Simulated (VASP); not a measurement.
# InSb (rocksalt type) (Fm-3m) in VASP: further runs, part 2 of 2

VASP 6.6.1. Earlier steps stand in the parts before.

## Step 3: Relaxation of cell and atoms, PBEsol

This run uses another cell than the first one, of 25.60 Å³/atom.

The input, INCAR:

```
SYSTEM = InSb
PREC = Accurate
ENCUT = 600
EDIFF = 1E-6
ISMEAR = -1
SIGMA = 0.1
LREAL = .False.
LASPH = .True.
NELM = 60
ALGO = Normal
ISIF = 3
LWAVE = .False.
LCHARG = .False.
GGA = PS
IBRION = 2
NSW = 60
EDIFFG = -0.005
```

The input, KPOINTS:

```
Automatic mesh
0
Gamma
  12 12 12
  0 0 0
```

The input, POSCAR:

```
InSb
1.0
    0.0000000000      2.9473523161      2.9473523161
    2.9473523161      0.0000000000      2.9473523161
    2.9473523161      2.9473523161      0.0000000000
In Sb
1 1
Direct
    0.0000000000      0.0000000000      0.0000000000
    0.5000000000      0.5000000000      0.5000000000
```

Potentials or basis: VASP PAW PBE potentials, release 64 (In_d, Sb).

The run is started by

```console
> cat potpaw_PBE.64/In_d/POTCAR potpaw_PBE.64/Sb/POTCAR > POTCAR
> mpirun -np 1 vasp_std > vasp.out
```

OUTCAR:

```text
SYSTEM = InSb
   PREC = Accurate
   ENCUT = 600
   EDIFF = 1E-6
   ISMEAR = -1
   LREAL = .False.
   LASPH = .True.
   NELM = 60
   ISIF = 3
   GGA = PS
   IBRION = 2
   NSW = 60
   EDIFFG = -0.005

 ion  position               nearest neighbor table
   1  0.000  0.000  0.000-   2 2.95   2 2.95   2 2.95   2 2.95   2 2.95   2 2.95
   2  0.500  0.500  0.500-   1 2.95   1 2.95   1 2.95   1 2.95   1 2.95   1 2.95

  LATTYP: Found a face centered cubic cell.
 ALAT       =     5.8947046322

  Lattice vectors:

 A1 = (   0.0000000000,   2.9473523161,   2.9473523161)
 A2 = (   2.9473523161,   0.0000000000,   2.9473523161)
 A3 = (   2.9473523161,   2.9473523161,   0.0000000000)

Analysis of symmetry for initial positions (statically):
=====================================================================
 Subroutine PRICEL returns:
 Original cell was already a primitive cell.

 Routine SETGRP: Setting up the symmetry group for a
 face centered cubic supercell.

 Subroutine GETGRP returns: Found 48 space group operations
 (whereof 48 operations were pure point group operations)
 out of a pool of 48 trial point group operations.

The static configuration has the point symmetry O_h .

Analysis of symmetry for dynamics (positions and initial velocities):
=====================================================================
 Subroutine PRICEL returns:
 Original cell was already a primitive cell.

 Routine SETGRP: Setting up the symmetry group for a
 face centered cubic supercell.

 Subroutine GETGRP returns: Found 48 space group operations
 (whereof 48 operations were pure point group operations)
 out of a pool of 48 trial point group operations.

The dynamic configuration has the point symmetry O_h .

 Subroutine INISYM returns: Found 48 space group operations
 (whereof 48 operations are pure point group operations),
 and found     1 'primitive' translations

----------------------------------------------------------------------------------------

                                     Primitive cell

  volume of cell :      51.2066

  direct lattice vectors                    reciprocal lattice vectors
     0.000000000  2.947352316  2.947352316    -0.169643784  0.169643784  0.169643784
     2.947352316  0.000000000  2.947352316     0.169643784 -0.169643784  0.169643784
     2.947352316  2.947352316  0.000000000     0.169643784  0.169643784 -0.169643784

  length of vectors
     4.168185619  4.168185619  4.168185619     0.293831653  0.293831653  0.293831653

  position of ions in fractional coordinates (direct lattice)
     0.000000000  0.000000000  0.000000000
     0.500000000  0.500000000  0.500000000

  ion indices of the primitive-cell ions
   primitive index   ion index
                 1           1
                 2           2

----------------------------------------------------------------------------------------

 KPOINTS: Automatic mesh

Automatic generation of k-mesh.
 Grid dimensions read from file:
 generate k-points for:   12   12   12

 Generating k-lattice:

  Cartesian coordinates                     Fractional coordinates (reciprocal lattice)
[... 44 lines left out ...]
   total plane-waves  NPLWV =  46656
   dimension x,y,z NGX =    36 NGY =   36 NGZ =   36
   dimension x,y,z NGXF=    72 NGYF=   72 NGZF=   72
   ions per type =               1   1
   NGX,Y,Z   is equivalent  to a cutoff of  14.36, 14.36, 14.36 a.u.
   NGXF,Y,Z  is equivalent  to a cutoff of  28.72, 28.72, 28.72 a.u.
 SYSTEM =  InSb
   PREC   = accura    normal or accurate (medium, high low for compatibility)
   ISTART =      0    job   : 0-new  1-cont  2-samecut
   ICHARG =      2    charge: 1-file 2-atom 10-const
   ISPIN  =      1    spin polarized calculation?
   LNONCOLLINEAR =      F non collinear calculations
   LSORBIT =      F    spin-orbit coupling
   LASPH  =      T    aspherical Exc in radial PAW
   ENCUT  =  600.0 eV  44.10 Ry    6.64 a.u.   8.32  8.32  8.32*2*pi/ulx,y,z
   NELM   =     60;   NELMIN=  2; NELMDL= -5     # of ELM steps
   EDIFF  = 0.1E-05   stopping-criterion for ELM
   LREAL  =      F    real-space projection
   EDIFFG = -.5E-02   stopping-criterion for IOM
   NSW    =     60    number of steps for IOM
   IBRION =      2    ionic relax: 0-MD 1-quasi-New 2-CG
   NFREE  =      1    steps in history (QN), initial steepest desc. (CG)
   ISIF   =      3    stress and relaxation
   ISYM   =      2    0-nonsym 1-usesym 2-fastsym
   POTIM  = 0.5000    time-step for ionic-motion
   TEBEG  =    0.0;   TEEND  =   0.0 temperature during run
   PSTRESS=    0.0 pullay stress
   NELECT =      18.0000    total number of electrons
   NUPDOWN=      -1.0000    fix difference up-down
   EMIN   =  10.00;   EMAX   =-10.00  energy-range for DOS
   EFERMI =   0.00;   METHOD = LEGACY
   ISMEAR =    -1;   SIGMA  =   0.10  broadening in eV -4-tet -1-fermi 0-gaus
   EFERMI_NEDOS =   21; number of points for ismear=-14 and -15
   IALGO  =     38    algorithm
   IMIX   =      4    mixing-type and parameters
     AMIX     =   0.40;   BMIX     =  1.00
     AMIX_MAG =   1.60;   BMIX_MAG =  1.00
  volume/ion in A,a.u.               =      25.60       172.78
  Fermi-wavevector in a.u.,A,eV,Ry     =   1.155377  2.183345 18.162354  1.334895
  Thomas-Fermi vector in A             =   2.292006
   LORBIT       =      0    0 simple, 1 ext, 2 COOP (PROOUT), +10 PAW based schemes
   GGA     = PS    functional components
   LHFCALC =     F    Hartree Fock is set to
   AEXX    =    0.0000 exact exchange contribution
   IVDW    =     0    specifies the selected vdW correction
   LEPSILON=     F    determine dielectric tensor
   LRPA    =     F    only Hartree local field effects (RPA)
 conjugate gradient relaxation of ions
 non-spin polarized calculation
  energy-cutoff  :      600.00
  volume of cell :       51.21
 maximum number of plane-waves:      1731
 NGX is ok and might be reduce to    36

--------------------------------------- Ionic step        1  -------------------------------------------

 number of electron      17.9999998 magnetization

 Free energy of the ion-electron system (eV)
  ---------------------------------------------------
  ext. energy  EPLUGINS =         0.00000000
  ---------------------------------------------------
  free energy    TOTEN  =        -7.50163180 eV

  energy without entropy =       -7.46479983  energy(sigma->0) =       -7.48321581

------------------------ aborting loop because EDIFF is reached ----------------------------------------

  FORCE on cell =-STRESS in cart. coord.  units (eV):
  Direction    XX          YY          ZZ          XY          YZ          ZX
  --------------------------------------------------------------------------------------
  -------------------------------------------------------------------------------------
  Total        1.5745925      1.5745925      1.5745925     -0.0000000     -0.0000000     -0.0000000
  in kB       49.2666012     49.2666012     49.2666012     -0.0000000     -0.0000000     -0.0000000
  external PRESSURE =      49.2666012 kB  Pullay stress =       0.0000000 kB
[... 23 lines left out ...]
--------------------------------------- Ionic step        2  -------------------------------------------

 number of electron      18.0000000 magnetization

 E-fermi :   6.5741     XC(G=0):  -9.9168

 val. band max:        6.5552468202   @ k =   0.5000   0.0833   0.0000
 cond. band min:       6.5856262630   @ k =   0.1667   0.0000   0.0000
 fundamental gap:      0.0303794429
 Fermi energy:         6.5740976565

 k-point     1 :       0.0000    0.0000    0.0000
  band No.  band energies     occupation
      1      -7.7488      2.00000
      2      -7.7488      2.00000
      3      -7.7182      2.00000
      4      -7.7182      2.00000
      5      -7.7182      2.00000
      6      -4.4164      2.00000
      7       6.1222      1.97844
      8       6.5462      1.13840
      9       6.5462      1.13840
     10       6.5462      1.13840
     11      12.6296      0.00000
     12      12.6297      0.00000
     13      12.7018      0.00000
[... 403 lines left out ...]
--------------------------------------- Ionic step        3  -------------------------------------------

 number of electron      18.0000003 magnetization

 Free energy of the ion-electron system (eV)
  ---------------------------------------------------
  ext. energy  EPLUGINS =         0.00000000
  ---------------------------------------------------
  free energy    TOTEN  =        -7.55631460 eV

  energy without entropy =       -7.51739339  energy(sigma->0) =       -7.53685400

 E-fermi :   7.0444     XC(G=0): -10.0936

 val. band max:        7.0148919665   @ k =   0.5000   0.0833   0.0000
 cond. band min:       7.0476961229   @ k =   0.1667   0.0000   0.0000
 fundamental gap:      0.0328041564
 Fermi energy:         7.0444391199

 k-point     1 :       0.0000    0.0000    0.0000
  band No.  band energies     occupation
      1      -7.3310      2.00000
      2      -7.3310      2.00000
      3      -7.2975      2.00000
      4      -7.2975      2.00000
      5      -7.2975      2.00000
      6      -4.2147      2.00000
      7       6.8872      1.65623
      8       7.0060      1.19005
      9       7.0060      1.19005
     10       7.0060      1.19005
     11      13.2409      0.00000
     12      13.2409      0.00000
     13      13.2416      0.00000
[... 397 lines left out ...]
  FREE ENERGIE OF THE ION-ELECTRON SYSTEM (eV)
  ---------------------------------------------------
  free  energy   TOTEN  =        -7.5563145975 eV

  energy  without entropy=       -7.5173933945  energy(sigma->0) =       -7.53685400

 reached required accuracy - stopping structural energy minimisation
```

OSZICAR:

```text
N       E                     dE             d eps       ncg     rms          rms(c)
DAV:   1     0.115085232453E+03    0.11509E+03   -0.89781E+03  1877   0.166E+03
DAV:   2    -0.514759876850E+00   -0.11560E+03   -0.11316E+03  1977   0.346E+02
DAV:   3    -0.740567493480E+01   -0.68909E+01   -0.67173E+01  2450   0.866E+01
[... 23 lines left out ...]
DAV:   4    -0.755657931577E+01    0.98751E-03   -0.32406E-03  1957   0.483E-01    0.327E-01
DAV:   5    -0.755632421297E+01    0.25510E-03   -0.46368E-04  2510   0.309E-01    0.140E-01
DAV:   6    -0.755631792755E+01    0.62854E-05   -0.11563E-04  2235   0.120E-01    0.295E-02
DAV:   7    -0.755631543667E+01    0.24909E-05   -0.59117E-06  2207   0.200E-02    0.113E-02
DAV:   8    -0.755631459748E+01    0.83919E-06   -0.45335E-07  1096   0.641E-03
   3 F= -.75563146E+01 E0= -.75368540E+01  d E =-.546828E-01
```

CONTCAR:

```text
InSb
   1.00000000000000
    -0.0000000000000000    3.0191988851742173    3.0191988851742173
     3.0191988851742173   -0.0000000000000000    3.0191988851742173
     3.0191988851742173    3.0191988851742173    0.0000000000000000
  In              Sb
     1     1
Direct
     0.0000000000000000    0.0000000000000000    0.0000000000000000
     0.5000000000000000    0.5000000000000000    0.5000000000000000

  0.00000000E+00  0.00000000E+00  0.00000000E+00
  0.00000000E+00  0.00000000E+00  0.00000000E+00
```

It took 2.7 min on 1 thread of Intel Xeon Platinum 8375C at 2.90GHz (Ice Lake), shared host; peak memory 0.25 GiB.

What came out:

```
Free energy                           : -7.5563 eV
Relaxed volume                        : 27.52 Å³/atom
Relaxed cell                          : a = 4.270 Å, b = 4.270 Å, c = 4.270 Å, α = 60.00°, β = 60.00°, γ = 60.00°
Space group after relaxing (to 0.1 Å) : Fm-3m (No. 225)
Energy gained by relaxing             : 27.3 meV/atom
Ionic steps                           : 3
Pressure after relaxing               : 0.0 GPa
Band gap on the k mesh                : zero (bands 9 and 10 overlap by 2.89 eV)
```

The path:
| step | energy change (eV) | largest force (eV/Å) | pressure (GPa) | volume (Å³) |
| --- | --- | --- | --- | --- |
| 1 | 0.0000 | 0.0000 | 4.93 | 51.21 |
| 2 | -0.0403 | 0.0000 | -2.01 | 57.27 |
| 3 | -0.0547 | 0.0000 | 0.02 | 55.04 |

Final structure:
```
In Sb
1.0
     0.00000    3.01920    3.01920
     3.01920    0.00000    3.01920
     3.01920    3.01920    0.00000
In Sb
1 1
Cartesian
  0.0000 0.0000 0.0000
  3.0192 3.0192 3.0192
```

Caveat: the PAW data sets were made with another functional, which shifts forces and pressure a little; spin-orbit coupling is left out, which moves the levels of the heavy elements.

## Step 4: Single point, PBEsol (15.12 Å³/atom)

This run uses another cell than the first one, of 15.12 Å³/atom.

The input, INCAR:

```
SYSTEM = InSb
ALGO = Normal
EDIFF = 1E-6
ENCUT = 520
GGA = PS
ISIF = 2
ISMEAR = -1
LASPH = .True.
LCHARG = .False.
LREAL = .False.
LWAVE = .False.
NBANDS = 16
NELM = 80
PREC = Accurate
SIGMA = 0.1
```

The input, KPOINTS:

```
k-points
0
Gamma
  12 12 12
  0 0 0
```

The input, POSCAR:

```
InSb
1.0
    0.0000000000      2.4726982254      2.4726982254
    2.4726982254      0.0000000000      2.4726982254
    2.4726982254      2.4726982254      0.0000000000
In Sb
1 1
Direct
    0.0000000000      0.0000000000      0.0000000000
    0.5000000000      0.5000000000      0.5000000000
```

Potentials or basis: VASP PAW PBE potentials, release 64 (In_d, Sb).

The run is started by

```console
> cat potpaw_PBE.64/In_d/POTCAR potpaw_PBE.64/Sb/POTCAR > POTCAR
> mpirun -np 1 vasp_std > vasp.out
```

OUTCAR:

```text
SYSTEM = InSb
   EDIFF = 1E-6
   ENCUT = 520
   GGA = PS
   ISIF = 2
   ISMEAR = -1
   LASPH = .True.
   LREAL = .False.
   NELM = 80
   PREC = Accurate

 ion  position               nearest neighbor table
   1  0.000  0.000  0.000-   2 2.47   2 2.47   2 2.47   2 2.47   2 2.47   2 2.47
   2  0.500  0.500  0.500-   1 2.47   1 2.47   1 2.47   1 2.47   1 2.47   1 2.47

  LATTYP: Found a face centered cubic cell.
 ALAT       =     4.9453964508

  Lattice vectors:

[... 644 lines left out ...]

  FORCE on cell =-STRESS in cart. coord.  units (eV):
  Direction    XX          YY          ZZ          XY          YZ          ZX
  --------------------------------------------------------------------------------------
  -------------------------------------------------------------------------------------
  Total       27.1050993     27.1050993     27.1050993     -0.0000000     -0.0000000     -0.0000000
  in kB     1436.2109652   1436.2109652   1436.2109652     -0.0000000     -0.0000000     -0.0000000
  external PRESSURE =    1436.2109652 kB  Pullay stress =       0.0000000 kB

 VOLUME and BASIS-vectors are now :
 -----------------------------------------------------------------------------
  energy-cutoff  :      520.00
  volume of cell :       30.24
      direct lattice vectors                 reciprocal lattice vectors
     0.000000000  2.472698225  2.472698225    -0.202208258  0.202208258  0.202208258
     2.472698225  0.000000000  2.472698225     0.202208258 -0.202208258  0.202208258
     2.472698225  2.472698225  0.000000000     0.202208258  0.202208258 -0.202208258

 POSITION                                       TOTAL-FORCE (eV/Angst)
 -----------------------------------------------------------------------------------
      0.00000      0.00000      0.00000         0.000000      0.000000      0.000000
      2.47270      2.47270      2.47270        -0.000000     -0.000000     -0.000000
 -----------------------------------------------------------------------------------
    total drift:                               -0.000000      0.000000      0.000000

  FREE ENERGIE OF THE ION-ELECTRON SYSTEM (eV)
  ---------------------------------------------------
  free  energy   TOTEN  =        -1.2731310742 eV

  energy  without entropy=       -1.2522631937  energy(sigma->0) =       -1.26269713
```

stdout:

```text
POSCAR found type information on POSCAR InSb
 POSCAR found :  2 types and       2 ions
 scaLAPACK will be used
 -----------------------------------------------------------------------------
|                                                                             |
|                                                                             |
|     You enforced a specific xc type in the INCAR file but a different       |
|     I HOPE YOU KNOW WHAT YOU ARE DOING!                                     |
|                                                                             |
 -----------------------------------------------------------------------------

 LDA part: xc-table for (Slater+PW92), standard interpolation
 POSCAR, INCAR and KPOINTS ok, starting setup
 FFT: planning ... GRIDC
 FFT: planning ... GRID_SOFT
 FFT: planning ... GRID
 WAVECAR not read
 entering main loop
```

Wall time 24 s (1 thread of AMD EPYC 9R45 (Zen 5), shared host); peak memory 0.15 GiB.

What came out:

* Free energy: -1.2731 eV
* Pressure: 143.6 GPa
* Band gap on the k mesh: zero (bands 9 and 10 overlap by 3.72 eV)

Levels at points of the mesh, in eV from the Fermi level:
| k point | band 7 | band 8 | band 9 | band 10 | band 11 | band 12 |
| --- | --- | --- | --- | --- | --- | --- |
| (0.00, 0.00, 0.00) | -0.58 | -0.58 | -0.58 | 4.75 | 6.49 | 6.49 |
| (0.50, 0.00, 0.00) | -11.16 | 0.72 | 0.72 | 2.02 | 2.02 | 2.49 |
| (0.50, 0.50, 0.00) | -9.84 | -5.19 | -5.19 | -2.50 | 1.54 | 11.87 |

Caveat: the cell stands under pressure; the PAW data sets were made with another functional, which shifts forces and pressure a little; spin-orbit coupling is left out, which moves the levels of the heavy elements.

## Step 5: Single point, PBEsol (17.59 Å³/atom)

This run uses another cell than the first one, of 17.59 Å³/atom.

The input, INCAR:

```
PREC = Accurate ; ENCUT = 520
EDIFF = 1E-6 ; ISMEAR = -1
SIGMA = 0.1 ; LREAL = F
LASPH = T ; NELM = 60
ALGO = Normal ; ISIF = 2
LWAVE = F ; LCHARG = T
GGA = PS ; LELF = T
LVHAR = T ; NBANDS = 16
```

The input, KPOINTS:

```
Automatic mesh
0
Gamma
  12 12 12
```

The input, POSCAR:

```
InSb
1.0
    0.0000000000      2.6008194958      2.6008194958
    2.6008194958      0.0000000000      2.6008194958
    2.6008194958      2.6008194958      0.0000000000
In Sb
1 1
Direct
    0.0000000000      0.0000000000      0.0000000000
    0.5000000000      0.5000000000      0.5000000000
```

The run is started by

```console
> cat potpaw_PBE.64/In_d/POTCAR potpaw_PBE.64/Sb/POTCAR > POTCAR
> mpirun -np 1 vasp_std > vasp.out
```

Run time: 27 s. Hardware: 1 thread of AMD EPYC 9R45 (Zen 5), shared host; peak memory 0.15 GiB.

It converged, with:

```
Free energy            : -4.5327 eV
Pressure               : 74.9 GPa
Band gap on the k mesh : zero (bands 9 and 10 overlap by 3.90 eV)
```

Levels at points of the mesh, in eV from the Fermi level:
```
           k point  band 6  band 7  band 8  band 9  band 10  band 11  band 12  band 13
(0.00, 0.00, 0.00)  -15.55   -0.35   -0.35   -0.35     4.44     5.82     6.46     6.46
(0.50, 0.00, 0.00)  -11.91   -9.75    0.64    0.64     2.23     2.23     2.59     4.97
(0.50, 0.50, 0.00)   -9.55   -8.17   -4.20   -4.20    -2.82     2.06    11.95    11.95
```

Caveat: the cell stands under pressure; the PAW data sets were made with another functional, which shifts forces and pressure a little; spin-orbit coupling is left out, which moves the levels of the heavy elements.

## Step 6: Overview

| task | cell | cutoff (eV) | gap on the mesh (eV) | pressure (GPa) |
| --- | --- | --- | --- | --- |
| single point | a = 4.268 Å, angles 60.0°, 2 atoms | 520 | none | 0.1 |
| relaxation of cell and atoms | relaxed from a = 4.168 Å, angles 60.0°, 2 atoms | 600 | none | 0.0 |
| single point | a = 3.497 Å, angles 60.0°, 2 atoms | 520 | none | 143.6 |
| single point | a = 3.678 Å, angles 60.0°, 2 atoms | 520 | none | 74.9 |

Alike in all rows: level PBEsol; potentials or basis VASP PAW PBE potentials, release 64 (In_d, Sb); no spin polarisation; k mesh 12 × 12 × 12; smearing fermi-dirac 0.1 eV.

Caveats: the PAW data sets were made with another functional, which shifts forces and pressure a little; spin-orbit coupling is left out, which moves the levels of the heavy elements; the cell stands under pressure (at least some runs).

Total energies depend on the potentials used, so only differences within one code and one set of settings carry meaning.

The gap in the log of VASP goes by the Fermi energy; the results here count the filled bands.